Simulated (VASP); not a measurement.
Runs of VASP 6.6.1 on MgO. The structure is that of space group P3m1 (No. 156), or close to it. The cells are those of the table. 

```csv
cell,gap on the mesh (eV),largest force (eV/Å)
"a = 3.375, b = 3.375, c = 28.000 Å, angles 90.0, 90.0, 120.0°, 2 atoms",2.61,1.61
"a = 3.208, b = 3.208, c = 28.000 Å, angles 90.0, 90.0, 120.0°, 2 atoms",1.60,2.88
"a = 3.166, b = 3.166, c = 28.000 Å, angles 90.0, 90.0, 120.0°, 2 atoms",2.82,1.32
"a = 3.291, b = 3.291, c = 28.000 Å, angles 90.0, 90.0, 120.0°, 2 atoms",1.11,3.72
"a = 3.250, b = 3.250, c = 28.000 Å, angles 90.0, 90.0, 120.0°, 2 atoms",1.65,2.96
"a = 3.083, b = 3.083, c = 28.000 Å, angles 90.0, 90.0, 120.0°, 2 atoms",1.42,(a)
"a = 3.333, b = 3.333, c = 28.000 Å, angles 90.0, 90.0, 120.0°, 2 atoms",(b),4.84
```

Alike in all rows: task single point; level LDA; potentials or basis VASP PAW LDA potentials, release 64 (Mg, O); no spin polarisation; k mesh 9 × 9 × 1; cutoff (eV) 520; smearing gaussian 0.02 eV.

**Question.** Fill in the values left out.

**Answer.** (a) 2.48; (b) 0.18.

A k mesh can miss the band edges.

Time and hardware: 7 timed runs behind this (LDA single point; inputs of 2 atoms) took 23 to 65 s of wall time each (median 42 s), on one MPI rank of various AMD EPYC and Intel Xeon processors. Launch command: `mpirun -np 1 vasp_std > vasp.out`. The hosts were shared with other jobs.
